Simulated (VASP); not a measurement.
# Al4GaRu2 (P6/mmm) in VASP: single point with PBE

Aim: the single point of Al4GaRu2 with PBE.

All numbers are computed with VASP 6.6.1; they aren't measurements. Logs are shortened: lines on timing, memory, paths and dates and some standing lists are left out, and cuts for length are marked.

### 1 The cell of the first run

The structure is hexagonal, space group P6/mmm (No. 191). Conventional cell: a = 4.443 Å, b = 4.443 Å, c = 7.478 Å, α = 90.00°, β = 90.00°, γ = 120.00°. Within 3.4 Å of Al (site symmetry 3m) lie 4 Al at 2.56 to 3.02 Å and 3 Ru at 2.57 Å and 3 Ga at 3.40 Å. Within 3.2 Å of Ga (site symmetry 6/mmm) lie 2 Ru at 2.41 Å. Within 3.2 Å of Ru (site symmetry 6mm) lie 1 Ga at 2.41 Å and 6 Al at 2.57 Å and 1 Ru at 2.66 Å.

The cell was generated, and may not be a known phase.

### 2 Single point, PBE

The input, INCAR:

```
SYSTEM = Al4GaRu2
PREC     = Accurate       ! precision mode
ENCUT    = 500            ! plane-wave cutoff, eV
EDIFF    = 1E-6           ! SCF threshold, eV
ISMEAR   = 0              ! smearing method
SIGMA    = 0.2            ! smearing width, eV
LREAL    = .False.        ! projectors in reciprocal space
LASPH    = .True.         ! aspherical terms in the spheres
NELM     = 120            ! most SCF steps
ALGO     = Normal         ! electronic algorithm
ISIF     = 2              ! what is computed and relaxed
LWAVE    = .False.        ! write WAVECAR
LCHARG   = .True.         ! write CHGCAR
GGA      = PE             ! functional
LELF     = .True.         ! ELF
LVHAR    = .True.       
NBANDS   = 36             ! bands
GGA_COMPAT= .False.
```

The input, KPOINTS:

```
Automatic mesh
0
Gamma
  4 4 3
  0 0 0
```

The input, POSCAR:

```
Al4GaRu2
1.0
    4.4426293041      0.0000000000      0.0000000000
   -2.2213146521      3.8474298370      0.0000000000
    0.0000000000      0.0000000000      7.4777688840
Al Ga Ru
4 1 2
Direct
    0.3333333333      0.6666666667      0.2983874237
    0.6666666667      0.3333333333      0.2983874237
    0.6666666667      0.3333333333      0.7016125763
    0.3333333333      0.6666666667      0.7016125763
    0.0000000000      0.0000000000      0.0000000000
    0.0000000000      0.0000000000      0.3219076557
    0.0000000000      0.0000000000      0.6780923443
```

Potentials or basis: VASP PAW PBE potentials, release 64 (Al, Ga_d, Ru_pv).

Started as:

```console
> cat potpaw_PBE.64/Al/POTCAR potpaw_PBE.64/Ga_d/POTCAR potpaw_PBE.64/Ru_pv/POTCAR > POTCAR
> mpirun -np 1 vasp_std > vasp.out
```

OUTCAR:

```text
SYSTEM = Al4GaRu2
   PREC = Accurate
   ENCUT = 500
   EDIFF = 1E-6
   ISMEAR = 0
   LREAL = .False.
   LASPH = .True.
   NELM = 120
   ISIF = 2
   GGA = PE

 ion  position               nearest neighbor table
   1  0.333  0.667  0.298-   2 2.56   2 2.56   2 2.56   6 2.57   6 2.57   6 2.57   4 3.02
   2  0.667  0.333  0.298-   1 2.56   1 2.56   1 2.56   6 2.57   6 2.57   6 2.57   3 3.02
   3  0.667  0.333  0.702-   4 2.56   4 2.56   4 2.56   7 2.57   7 2.57   7 2.57   2 3.02
   4  0.333  0.667  0.702-   3 2.56   3 2.56   3 2.56   7 2.57   7 2.57   7 2.57   1 3.02
   5  0.000  0.000  0.000-   6 2.41   7 2.41
   6  0.000  0.000  0.322-   5 2.41   2 2.57   1 2.57   2 2.57   1 2.57   2 2.57   1 2.57   7 2.66

   7  0.000  0.000  0.678-   5 2.41   4 2.57   3 2.57   3 2.57   4 2.57   3 2.57   4 2.57   6 2.66

  LATTYP: Found a hexagonal cell.
 ALAT       =     4.4426293041
 C/A-ratio  =     1.6831854229

  Lattice vectors:

 A1 = (   4.4426293041,   0.0000000000,   0.0000000000)
 A2 = (  -2.2213146521,   3.8474298370,   0.0000000000)
 A3 = (   0.0000000000,   0.0000000000,   7.4777688840)

Analysis of symmetry for initial positions (statically):
=====================================================================
 Subroutine PRICEL returns:
 Original cell was already a primitive cell.

 Routine SETGRP: Setting up the symmetry group for a
 hexagonal supercell.

 Subroutine GETGRP returns: Found 24 space group operations
 (whereof 24 operations were pure point group operations)
 out of a pool of 24 trial point group operations.

The static configuration has the point symmetry D_6h.

Analysis of symmetry for dynamics (positions and initial velocities):
=====================================================================
 Subroutine PRICEL returns:
 Original cell was already a primitive cell.

 Routine SETGRP: Setting up the symmetry group for a
 hexagonal supercell.

 Subroutine GETGRP returns: Found 24 space group operations
 (whereof 24 operations were pure point group operations)
 out of a pool of 24 trial point group operations.

The dynamic configuration has the point symmetry D_6h.

 Subroutine INISYM returns: Found 24 space group operations
 (whereof 24 operations are pure point group operations),
 and found     1 'primitive' translations

----------------------------------------------------------------------------------------

                                     Primitive cell

  volume of cell :     127.8153
[... 86 lines left out ...]
   IBRION =     -1    ionic relax: 0-MD 1-quasi-New 2-CG
   NFREE  =      0    steps in history (QN), initial steepest desc. (CG)
   ISIF   =      2    stress and relaxation
   ISYM   =      2    0-nonsym 1-usesym 2-fastsym
   POTIM  = 0.5000    time-step for ionic-motion
   TEBEG  =    0.0;   TEEND  =   0.0 temperature during run
   PSTRESS=    0.0 pullay stress
   NELECT =      53.0000    total number of electrons
   NUPDOWN=      -1.0000    fix difference up-down
   EMIN   =  10.00;   EMAX   =-10.00  energy-range for DOS
   EFERMI =   0.00;   METHOD = LEGACY
   ISMEAR =     0;   SIGMA  =   0.20  broadening in eV -4-tet -1-fermi 0-gaus
   EFERMI_NEDOS =   21; number of points for ismear=-14 and -15
   IALGO  =     38    algorithm
   IMIX   =      4    mixing-type and parameters
     AMIX     =   0.40;   BMIX     =  1.00
     AMIX_MAG =   1.60;   BMIX_MAG =  1.00
  volume/ion in A,a.u.               =      18.26       123.22
  Fermi-wavevector in a.u.,A,eV,Ry     =   1.220785  2.306949 20.276980  1.490316
  Thomas-Fermi vector in A             =   2.355990
   LORBIT       =      0    0 simple, 1 ext, 2 COOP (PROOUT), +10 PAW based schemes
   GGA     = PE    functional components
   LHFCALC =     F    Hartree Fock is set to
   AEXX    =    0.0000 exact exchange contribution
   IVDW    =     0    specifies the selected vdW correction
   LEPSILON=     F    determine dielectric tensor
   LRPA    =     F    only Hartree local field effects (RPA)
 non-spin polarized calculation
 Gauss-broadening in eV      SIGMA  =   0.20
  energy-cutoff  :      500.00
  volume of cell :      127.82
 maximum number of plane-waves:      3268
   NGX = 17   NGY = 17   NGZ = 27

 number of electron      53.0000024 magnetization

 Free energy of the ion-electron system (eV)
  ---------------------------------------------------
  ext. energy  EPLUGINS =         0.00000000
  ---------------------------------------------------
  free energy    TOTEN  =       -37.44287972 eV

  energy without entropy =      -37.36574045  energy(sigma->0) =      -37.40431009

 E-fermi :   7.0503     XC(G=0): -10.4409

 val. band max:        6.9112511499   @ k =   0.2500   0.0000   0.3333
 cond. band min:       7.1390719035   @ k =   0.2500   0.2500   0.3333
 fundamental gap:      0.2278207535
 Fermi energy:         7.0502684521

 k-point     1 :       0.0000    0.0000    0.0000
  band No.  band energies     occupation
      1     -35.5093      2.00000
      2     -35.3528      2.00000
      3     -35.3528      2.00000
      4     -35.3220      2.00000
      5     -35.3220      2.00000
      6     -35.2184      2.00000
[... 301 lines left out ...]
     35      11.4740      0.00000
     36      12.0034      0.00000

------------------------ aborting loop because EDIFF is reached ----------------------------------------

  FORCE on cell =-STRESS in cart. coord.  units (eV):
  Direction    XX          YY          ZZ          XY          YZ          ZX
  --------------------------------------------------------------------------------------
  -------------------------------------------------------------------------------------
  Total        0.0160907      0.0160907     -0.1694753     -0.0000000      0.0000000      0.0000000
  in kB        0.2016980      0.2016980     -2.1243895     -0.0000000      0.0000000      0.0000000
  external PRESSURE =      -0.5736645 kB  Pullay stress =       0.0000000 kB

 VOLUME and BASIS-vectors are now :
 -----------------------------------------------------------------------------
  energy-cutoff  :      500.00
  volume of cell :      127.82
      direct lattice vectors                 reciprocal lattice vectors
     4.442629304  0.000000000  0.000000000     0.225091929  0.129956886  0.000000000
    -2.221314652  3.847429837  0.000000000     0.000000000  0.259913772  0.000000000
     0.000000000  0.000000000  7.477768884     0.000000000  0.000000000  0.133729728

 POSITION                                       TOTAL-FORCE (eV/Angst)
 -----------------------------------------------------------------------------------
     -0.00000      2.56495      2.23127        -0.000000     -0.000000      0.013529
      2.22131      1.28248      2.23127         0.000000     -0.000000      0.013529
      2.22131      1.28248      5.24650         0.000000      0.000000     -0.013529
     -0.00000      2.56495      5.24650        -0.000000     -0.000000     -0.013529
      0.00000      0.00000      0.00000         0.000000     -0.000000      0.000000
      0.00000      0.00000      2.40715         0.000000      0.000000     -0.049290
      0.00000      0.00000      5.07062         0.000000     -0.000000      0.049290
 -----------------------------------------------------------------------------------
    total drift:                                0.000000     -0.000000      0.000000

  FREE ENERGIE OF THE ION-ELECTRON SYSTEM (eV)
  ---------------------------------------------------
  free  energy   TOTEN  =       -37.4428797243 eV

  energy  without entropy=      -37.3657404516  energy(sigma->0) =      -37.40431009
```

It took 38 s on 1 thread of Intel Xeon 8481C, shared host; peak memory 0.23 GiB.

Results:

- Free energy: -37.4429 eV
- Pressure: -0.1 GPa
- Largest force: 0.049 eV/Å
- Band gap on the k mesh: zero (an odd number of electrons rules out a gap without spin polarisation)

Forces on the atoms (eV/Å):
```
Al   0.000  0.000  0.014
Al   0.000  0.000  0.014
Al   0.000  0.000 -0.014
Al   0.000  0.000 -0.014
Ga   0.000  0.000  0.000
Ru   0.000  0.000 -0.049
Ru   0.000  0.000  0.049
```

Caveat: the k points lie up to 0.41 Å⁻¹ apart, too coarse for converged energies and pressures of a metal.

The gap in the log of VASP goes by the Fermi energy; the results here count the filled bands.